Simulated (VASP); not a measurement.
Wanted: the native input for a VASP 6.6.1 run.

| Quantity | Value |
| --- | --- |
| Task | single point |
| Functional | PBE |
| Dispersion | D3(BJ) |
| Potentials or basis | VASP PAW PBE potentials, release 64 (Zn, Se) |
| Cutoff | 400 eV |
| k mesh | 9 × 9 × 1 |
| Occupations | gaussian, width 0.05 eV |
| Spin | no spin polarisation |
| Dipole correction | yes |
| Further INCAR settings | ALGO = Normal; EDIFF = 1e-06; NBANDS = 26; NELMDL = -8 |

The structure of ZnSe lies in POSCAR:

```
ZnSe
1.0
    4.0653986878      0.0000000000      0.0000000000
   -2.0326993439      3.5207385402      0.0000000000
    0.0000000000      0.0000000000     18.0124955891
Zn Se
2 2
Direct
    0.3333333333      0.6666666667      0.2640526834
    0.8888888889      0.4444444444      0.5031227097
    0.6666666667      0.3333333333      0.2498265705
    0.5555555556      0.7777777778      0.4888965969
```

This cell differs from its parent crystal: layers slid over each other.

These files were run (other wordings do the same):

INCAR

```
SYSTEM = ZnSe
PREC = Accurate
ENCUT = 400
EDIFF = 1E-6
ISMEAR = 0
SIGMA = 0.05
LREAL = .FALSE.
LASPH = .TRUE.
NELM = 120
ALGO = Normal
ISIF = 2
LWAVE = .FALSE.
LCHARG = .TRUE.
LDIPOL = .TRUE.
IDIPOL = 3
DIPOL = 0.5 0.5 0.376
GGA = PE
IVDW = 12
LELF = .TRUE.
LVHAR = .TRUE.
LVACPOTAV = .TRUE.
NBANDS = 26
GGA_COMPAT = .FALSE.
NELMDL = -8
```

KPOINTS

```
Automatic mesh
0
G
  9 9 1
  0 0 0
```

Potentials or basis: VASP PAW PBE potentials, release 64 (Zn, Se).

Launch:

```sh
$ cat potpaw_PBE.64/Zn/POTCAR potpaw_PBE.64/Se/POTCAR > POTCAR
$ mpirun -np 1 vasp_std > vasp.out
```

It gave:

| Item | Value |
| --- | --- |
| Largest force | 0.109 eV/Å |
| Band gap on the k mesh | 1.27 eV |
| Dispersion energy per atom | -0.177 eV |

Caveat: the cell differs from its parent crystal (layers slid over each other).

Wall time 7.8 min on 1 thread of Intel Xeon 8259CL, on a shared host, peak memory 0.36 GiB.
